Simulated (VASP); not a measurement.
# AuI3 (Pm-3m) in VASP: notebook, part 2 of 2

VASP 6.6.1.

## 3. Single point, PBE (47.05 Å³/atom)

This run uses another cell than the first one, of 47.05 Å³/atom.

Contents of INCAR:

```
SYSTEM = AuI3
PREC     = Accurate       ! precision mode
ENCUT    = 520            ! plane-wave cutoff, eV
EDIFF    = 1E-7           ! SCF threshold, eV
ISMEAR   = 0              ! smearing method
SIGMA    = 0.05           ! smearing width, eV
LREAL    = .FALSE.        ! projectors in reciprocal space
LASPH    = .TRUE.         ! aspherical terms in the spheres
NELM     = 100            ! most SCF steps
ALGO     = Normal         ! electronic algorithm
ISIF     = 2              ! what is computed and relaxed
LWAVE    = .FALSE.        ! write WAVECAR
LCHARG   = .TRUE.         ! write CHGCAR
GGA      = PE             ! functional
LELF     = .TRUE.         ! ELF
LVHAR    = .TRUE.       
NBANDS   = 24             ! bands
```

Contents of KPOINTS:

```
regular mesh
0
G
  6 6 6
  0 0 0
```

Contents of POSCAR:

```
AuI3
1.0
    5.7306711690      0.0000000000      0.0000000000
    0.0000000000      5.7306711690      0.0000000000
    0.0000000000      0.0000000000      5.7306711690
Au I
1 3
Direct
    0.0000000000      0.0000000000      0.0000000000
    0.5000000000      0.0000000000      0.0000000000
    0.0000000000      0.0000000000      0.5000000000
    0.0000000000      0.5000000000      0.0000000000
```

Potentials or basis: VASP PAW PBE potentials, release 64 (Au, I).

Run with:

```bash
cat potpaw_PBE.64/Au/POTCAR potpaw_PBE.64/I/POTCAR > POTCAR
mpirun -np 1 vasp_std > vasp.out
```

Run time: 52 s. Hardware: 1 thread of Intel Xeon 6975P-C (Granite Rapids), shared host; peak memory 0.34 GiB.

The run converged. Its results:

| Property | Result |
| --- | --- |
| Free energy | -7.2877 eV |
| Pressure | -0.6 GPa |
| Band gap on the k mesh | zero (bands 16 and 17 overlap by 2.10 eV) |

Levels at points of the mesh, in eV from the Fermi level:
```
           k point  band 12  band 13  band 14  band 15  band 16  band 17  band 18  band 19  band 20  band 21
(0.00, 0.00, 0.00)    -0.66    -0.66    -0.66    -0.37    -0.37    -0.37    -0.28     5.03     6.91     6.91
(0.50, 0.00, 0.00)    -1.44    -0.83    -0.59    -0.59    -0.48    -0.48     3.64     6.24     6.34     7.58
(0.50, 0.50, 0.00)    -1.14    -1.14    -0.57    -0.57     0.18     1.61     5.06     5.89     5.89     7.03
(0.50, 0.50, 0.50)    -1.26     0.19     0.19     0.19     1.62     1.62     5.13     5.13     5.13     5.40
```

Caveat: spin-orbit coupling is left out, which moves the levels of the heavy elements.

## 4. Single point, PBE (47.97 Å³/atom)

This run uses another cell than the first one, of 47.97 Å³/atom.

Contents of INCAR:

```
ALGO = Normal
EDIFF = 1E-7
ENCUT = 520
GGA = PE
ISIF = 2
ISMEAR = 0
LASPH = T
LCHARG = F
LREAL = F
LWAVE = F
NBANDS = 24
NELM = 100
PREC = Accurate
SIGMA = 0.05
```

Contents of KPOINTS:

```
k-points
0
Gamma
  6 6 6
```

Contents of POSCAR:

```
AuI3
1.0
    5.7678843622      0.0000000000      0.0000000000
    0.0000000000      5.7678843622      0.0000000000
    0.0000000000      0.0000000000      5.7678843622
Au I
1 3
Direct
    0.0000000000      0.0000000000      0.0000000000
    0.5000000000      0.0000000000      0.0000000000
    0.0000000000      0.0000000000      0.5000000000
    0.0000000000      0.5000000000      0.0000000000
```

Potentials or basis: VASP PAW PBE potentials, release 64 (Au, I).

Run with:

```bash
cat potpaw_PBE.64/Au/POTCAR potpaw_PBE.64/I/POTCAR > POTCAR
mpirun -np 1 vasp_std > vasp.out
```

OUTCAR:

```text
EDIFF = 1E-7
   ENCUT = 520
   GGA = PE
   ISIF = 2
   ISMEAR = 0
   LASPH = T
   LREAL = F
   NELM = 100
   PREC = Accurate

 ion  position               nearest neighbor table
   1  0.000  0.000  0.000-   2 2.88   3 2.88   4 2.88   3 2.88   4 2.88   2 2.88
   2  0.500  0.000  0.000-   1 2.88   1 2.88
   3  0.000  0.000  0.500-   1 2.88   1 2.88
   4  0.000  0.500  0.000-   1 2.88   1 2.88

[... 731 lines left out ...]

  FORCE on cell =-STRESS in cart. coord.  units (eV):
  Direction    XX          YY          ZZ          XY          YZ          ZX
  --------------------------------------------------------------------------------------
  -------------------------------------------------------------------------------------
  Total       -1.2307705     -1.2307705     -1.2307705     -0.0000000     -0.0000000     -0.0000000
  in kB      -10.2763297    -10.2763297    -10.2763297     -0.0000000     -0.0000000     -0.0000000
  external PRESSURE =     -10.2763297 kB  Pullay stress =       0.0000000 kB

 VOLUME and BASIS-vectors are now :
 -----------------------------------------------------------------------------
  energy-cutoff  :      520.00
  volume of cell :      191.89
      direct lattice vectors                 reciprocal lattice vectors
     5.767884362  0.000000000  0.000000000     0.173373795  0.000000000  0.000000000
     0.000000000  5.767884362  0.000000000     0.000000000  0.173373795  0.000000000
     0.000000000  0.000000000  5.767884362     0.000000000  0.000000000  0.173373795

 POSITION                                       TOTAL-FORCE (eV/Angst)
 -----------------------------------------------------------------------------------
      0.00000      0.00000      0.00000         0.000000      0.000000      0.000000
      2.88394      0.00000      0.00000         0.000000      0.000000      0.000000
      0.00000      0.00000      2.88394         0.000000      0.000000      0.000000
      0.00000      2.88394      0.00000         0.000000      0.000000      0.000000
 -----------------------------------------------------------------------------------
    total drift:                                0.000000     -0.000000      0.000000

  FREE ENERGIE OF THE ION-ELECTRON SYSTEM (eV)
  ---------------------------------------------------
  free  energy   TOTEN  =        -7.2693297777 eV

  energy  without entropy=       -7.2576866874  energy(sigma->0) =       -7.26350823
```

It took 56 s on 1 thread of Intel Xeon 6975P-C (Granite Rapids), shared host; peak memory 0.35 GiB.

Results:

```yaml
Free_energy: -7.2693 eV
Pressure: -1.0 GPa
Band_gap_on_the_k_mesh: zero (bands 16 and 17 overlap by 2.02 eV)
```

Caveat: spin-orbit coupling is left out, which moves the levels of the heavy elements.

## 5. Single point, PBE (49.36 Å³/atom)

This run uses another cell than the first one, of 49.36 Å³/atom.

Contents of INCAR:

```
  ALGO = Normal
  EDIFF = 1E-7
  ENCUT = 520
  GGA = PE
  ISIF = 2
  ISMEAR = 0
  LASPH = T
  LCHARG = F
  LREAL = F
  LWAVE = F
  NBANDS = 24
  NELM = 80
  PREC = Accurate
  SIGMA = 0.05
```

KPOINTS is that of step 4.

Contents of POSCAR:

```
AuI3
1.0
    5.8228199005      0.0000000000      0.0000000000
    0.0000000000      5.8228199005      0.0000000000
    0.0000000000      0.0000000000      5.8228199005
Au I
1 3
Direct
    0.0000000000      0.0000000000      0.0000000000
    0.5000000000      0.0000000000      0.0000000000
    0.0000000000      0.0000000000      0.5000000000
    0.0000000000      0.5000000000      0.0000000000
```

Run with:

```bash
cat potpaw_PBE.64/Au/POTCAR potpaw_PBE.64/I/POTCAR > POTCAR
mpirun -np 1 vasp_std > vasp.out
```

Wall time 59 s (1 thread of Intel Xeon 6975P-C (Granite Rapids), shared host); peak memory 0.36 GiB.

The run converged. Its results:

```yaml
Free_energy: -7.2244 eV
Pressure: -1.6 GPa
Band_gap_on_the_k_mesh: zero (bands 16 and 17 overlap by 1.91 eV)
```

Levels at points of the mesh, in eV from the Fermi level:
| k point | band 14 | band 15 | band 16 | band 17 | band 18 | band 19 |
| --- | --- | --- | --- | --- | --- | --- |
| (0.00, 0.00, 0.00) | -0.60 | -0.34 | -0.34 | -0.34 | -0.29 | 5.08 |
| (0.50, 0.00, 0.00) | -0.54 | -0.54 | -0.44 | -0.44 | 3.43 | 6.29 |
| (0.50, 0.50, 0.00) | -0.53 | -0.53 | 0.17 | 1.45 | 4.78 | 5.87 |
| (0.50, 0.50, 0.50) | 0.18 | 0.18 | 1.47 | 1.47 | 5.13 | 5.13 |

Caveat: spin-orbit coupling is left out, which moves the levels of the heavy elements.

## 6. Single point, PBE (50.74 Å³/atom)

This run uses another cell than the first one, of 50.74 Å³/atom.

Contents of INCAR:

```
ALGO = Normal
EDIFF = 1E-7
ENCUT = 520
GGA = PE
ISIF = 2
ISMEAR = 0
LASPH = True
LCHARG = False
LREAL = False
LWAVE = False
NBANDS = 24
NELM = 100
PREC = Accurate
SIGMA = 0.05
```

KPOINTS is that of step 5.

Contents of POSCAR:

```
AuI3
1.0
    5.8767379673      0.0000000000      0.0000000000
    0.0000000000      5.8767379673      0.0000000000
    0.0000000000      0.0000000000      5.8767379673
Au I
1 3
Direct
    0.0000000000      0.0000000000      0.0000000000
    0.5000000000      0.0000000000      0.0000000000
    0.0000000000      0.0000000000      0.5000000000
    0.0000000000      0.5000000000      0.0000000000
```

Potentials or basis: VASP PAW PBE potentials, release 64 (Au, I).

Run with:

```bash
cat potpaw_PBE.64/Au/POTCAR potpaw_PBE.64/I/POTCAR > POTCAR
mpirun -np 1 vasp_std > vasp.out
```

It took 54 s on 1 thread of Intel Xeon 6975P-C (Granite Rapids), shared host; peak memory 0.36 GiB.

The run converged. Its results:

* Free energy: -7.1623 eV
* Pressure: -2.0 GPa
* Band gap on the k mesh: zero (bands 16 and 17 overlap by 1.80 eV)

Levels at points of the mesh, in eV from the Fermi level:
| k point | band 12 | band 13 | band 14 | band 15 | band 16 | band 17 | band 18 | band 19 | band 20 | band 21 |
| --- | --- | --- | --- | --- | --- | --- | --- | --- | --- | --- |
| (0.00, 0.00, 0.00) | -0.56 | -0.56 | -0.56 | -0.32 | -0.32 | -0.32 | -0.29 | 5.11 | 7.02 | 7.02 |
| (0.50, 0.00, 0.00) | -1.25 | -0.70 | -0.52 | -0.52 | -0.41 | -0.41 | 3.31 | 6.32 | 6.39 | 7.30 |
| (0.50, 0.50, 0.00) | -0.98 | -0.98 | -0.50 | -0.50 | 0.16 | 1.37 | 4.62 | 5.86 | 5.86 | 7.09 |
| (0.50, 0.50, 0.50) | -1.11 | 0.17 | 0.17 | 0.17 | 1.38 | 1.38 | 5.13 | 5.13 | 5.13 | 5.63 |

Caveat: spin-orbit coupling is left out, which moves the levels of the heavy elements.

## 7. The runs side by side

```tsv
level	potentials or basis	cell	gap on the mesh (eV)	pressure (GPa)
LDA	VASP PAW LDA potentials, release 64 (Au, I)	a = 5.693 Å, 4 atoms	none	-2.7
PBE	VASP PAW PBE potentials, release 64 (Au, I)	a = 5.731 Å, 4 atoms	none	-0.6
PBE	VASP PAW PBE potentials, release 64 (Au, I)	a = 5.768 Å, 4 atoms	none	-1.0
PBE	VASP PAW PBE potentials, release 64 (Au, I)	a = 5.823 Å, 4 atoms	none	-1.6
PBE	VASP PAW PBE potentials, release 64 (Au, I)	a = 5.877 Å, 4 atoms	none	-2.0
```

Alike in all rows: task single point; no spin polarisation; k mesh 6 × 6 × 6; cutoff (eV) 520; smearing gaussian 0.05 eV.

Caveats: spin-orbit coupling is left out, which moves the levels of the heavy elements.

Total energies depend on the potentials used, so only differences within one code and one set of settings carry meaning.
